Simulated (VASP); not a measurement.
**ScIn3As2: single point with PBE**

The system is ScIn3As2.

```
CELL_PARAMETERS angstrom
5.73346 0.00000 0.00000
-2.86673 4.96532 0.00000
0.00000 0.00000 5.25357
ATOMIC_POSITIONS crystal
Sc 0.00000 0.00000 0.83073
In 0.50000 0.50000 0.47414
In 0.50000 0.00000 0.47414
In 0.00000 0.50000 0.47414
As 0.66667 0.33333 0.97024
As 0.33333 0.66667 0.97024
```

The cell was generated, and may not be a known phase.

```
Program                : VASP 6.6.1
Task                   : single point
Functional             : PBE
Potentials or basis    : VASP PAW PBE potentials, release 64 (Sc_sv, In_d, As)
Cutoff                 : 520 eV
k mesh                 : 6 × 6 × 4
Occupations            : gaussian, width 0.1 eV
Spin                   : collinear spin
Starting moments       : [1.0, 0.0, 0.0, 0.0, 0.0, 0.0] μB
Dipole correction      : no
Further INCAR settings : ALGO = Normal; EDIFF = 1e-07; NBANDS = 43
```

The pressure is 0.0 GPa and the largest force is 0.007 eV/Å. The band gap on the k mesh is zero (filled and empty bands overlap). The net moment is 0.00 μB per cell and the valence electrons inside the program's atomic spheres are Sc 9.13; In 11.46; As 2.64.

Forces on the atoms (eV/Å):
```
Sc   0.000  0.000 -0.001
In   0.000  0.000  0.005
In   0.000  0.000  0.005
In   0.000  0.000  0.005
As   0.000  0.000 -0.007
As   0.000  0.000 -0.007
```

Levels at points of the mesh, in eV from the Fermi level:
Spin up:
```csv
k point,band 26,band 27,band 28,band 29,band 30,band 31,band 32,band 33,band 34,band 35
"(0.00, 0.00, 0.00)",-2.31,-2.31,-2.26,-0.88,0.01,0.01,0.34,0.46,0.46,1.24
"(0.50, 0.00, 0.00)",-3.38,-2.75,-0.99,-0.83,-0.66,-0.47,0.87,1.09,1.16,1.34
"(0.00, 0.00, 0.50)",-2.31,-2.31,-1.66,-1.66,-0.82,-0.82,0.08,0.48,1.53,1.93
"(0.50, 0.00, 0.50)",-3.34,-2.71,-0.52,-0.33,0.53,0.92,1.00,1.06,1.26,1.83
```
Spin down:
```tsv
k point	band 28	band 29	band 30	band 31	band 32	band 33
(0.00, 0.00, 0.00)	-2.26	-0.88	0.01	0.01	0.34	0.46
(0.50, 0.00, 0.00)	-0.99	-0.83	-0.66	-0.47	0.87	1.09
(0.00, 0.00, 0.50)	-1.66	-1.66	-0.82	-0.82	0.08	0.48
(0.50, 0.00, 0.50)	-0.52	-0.33	0.53	0.92	1.00	1.06
```

It took 7.8 min on 1 thread of Intel Xeon 8481C (shared host), peak memory 0.49 GiB.

Caveat: spin-orbit coupling is left out, which moves the levels of the heavy elements.
